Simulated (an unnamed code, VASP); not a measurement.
## Ni in VASP and in the unnamed code

Contents of INCAR:

```
  PREC = Accurate
  ENCUT = 520
  EDIFF = 1E-6
  ISMEAR = -1
  SIGMA = 0.05
  LREAL = F
  LASPH = T
  NELM = 150
  ALGO = Normal
  ISIF = 2
  LWAVE = F
  LCHARG = T
  ISPIN = 2
  MAGMOM = 0.527 0.527
  LORBIT = 11
  LMAXMIX = 4
  GGA = PS
  LELF = T
  LVHAR = T
  NBANDS = 21
```

File KPOINTS:

```
Automatic mesh
0
Gamma
  13 13 13
```

POSCAR

```
Ni
1.0
    0.0000000000      2.2539532491      2.2539532491
    2.2539532491      0.0000000000      2.2539532491
    2.2539532491      2.2539532491      0.0000000000
Ni
2
Direct
    0.0000000000      0.0000000000      0.0000000000
    0.5000000000      0.5000000000      0.5000000000
```

Input for the unnamed code:

```yaml
crystal:
  lattice:
    - [0.0, 2.2539532491, 2.2539532491]
    - [2.2539532491, 0.0, 2.2539532491]
    - [2.2539532491, 2.2539532491, 0.0]
  atoms:
    - { symbol: Ni, position: [0.0, 0.0, 0.0], spin: 0.527 }
    - { symbol: Ni, position: [0.5, 0.5, 0.5], spin: 0.527 }
hamiltonian:
  xc: pbesol
  pseudopotentials:
    kind: paw
    paw:
      Ni: "pseudopotentials/Ni.paw"
basis:
  ecutwfc: 420
  fft_grid_basis: typed
kpoints:
  mp_grid: { grid: [13, 13, 13], shift: [0, 0, 0] }
magnetization:
  spin_polarized: true
scf:
  occupations: { method: fermi_dirac, width: 0.05 }
  lower_state_search: "off"
output:
  stress: true
```

Alike in both runs: task single point; functional PBEsol; k mesh 13 × 13 × 13; occupations fermi-dirac, width 0.05 eV; collinear spin.

|  | VASP | unnamed code |
| --- | --- | --- |
| version | VASP 6.6.1 | unnamed code |
| potentials or method | VASP PAW PBE potentials, release 64 (Ni) | plane waves (420 eV) with PAW, scalar-relativistic |
| plane-wave cutoff (eV) | 520 | 420 |
| valence electrons in the cell | 20 | 36 |

```tsv
	VASP	unnamed code	unnamed code less VASP
pressure (GPa)	8.3	8.6	+0.26
net moment per atom (μB)	0.48	0.49	+0.007
size of the moment on the site where the two differ most (μB)	0.48	0.49	+0.015
```

VASP's potentials were made for PBE, not for PBEsol, and the unnamed code warns of the same on its side. Site moments also hang on the region over which each program counts them. VASP's potentials hold 20 valence electrons a cell and the unnamed code's 36, so a difference there can come from the potentials and not from the codes.
